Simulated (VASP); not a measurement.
BaMnGe:

```
Mn Ba Ge
1.0
     4.52120    0.00000    0.00000
     0.00000    4.52120    0.00000
     0.00000    0.00000    7.90600
Mn Ba Ge
2 2 2
Direct
  0.00000 0.00000 0.00000
  0.50000 0.50000 0.00000
  0.00000 0.50000 0.16800
  0.50000 0.00000 0.83200
  0.00000 0.50000 0.68800
  0.50000 0.00000 0.31200
```

Base run:

| Item | Value |
| --- | --- |
| Program | VASP 6.6.1 |
| Functional | PBE |
| Potentials or basis | VASP PAW PBE potentials, release 64 (Mn_pv, Ba_sv, Ge_d) |
| Cutoff | 520 eV |
| k mesh | 5 × 5 × 3 |
| Occupations | gaussian, width 0.05 eV |
| Spin | collinear spin, ferromagnetic start |
| Starting moments | [4.5, 4.5, 0.0, 0.0, 0.0, 0.0] μB |

Its results: pressure 6.6 GPa; net moment 5.59 μB per cell; site moments Mn +2.89; Ba -0.02; Ge -0.05 μB; largest force 3.710 eV/Å.

**Question.** The run is repeated on the same cell with these changes: spin from collinear spin, ferromagnetic start to collinear spin, antiferromagnetic start; moments at the start from [4.5, 4.5, 0.0, 0.0, 0.0, 0.0] to [1.8, -1.8, 0.0, 0.0, 0.0, 0.0]. What comes out?

**Answer.** Pressure 7.2 GPa; net moment 0.00 μB per cell; site moments Mn +2.97, -2.97; Ba +0.00; Ge +0.00 μB; largest force 4.514 eV/Å.

Caveats: forces of over 1 eV/Å act on the atoms, so gaps and moduli don't describe the material at rest; the stress differs along the axes, from -0 to 10 GPa (at least some runs); the stress differs along the axes, from 1 to 10 GPa (at least some runs); the antiferromagnetic order is the one typed at the start, and another may lie lower (at least some runs).

Time and hardware: of two timed runs behind this (PBE single point; inputs of 6 atoms), the shorter took 4.9 min of wall time and the longer 5.2 min, on one MPI rank of Intel Xeon 8481C. Launch command: `mpirun -np 1 vasp_std > vasp.out`. The hosts were shared with other jobs, which can slow a run.
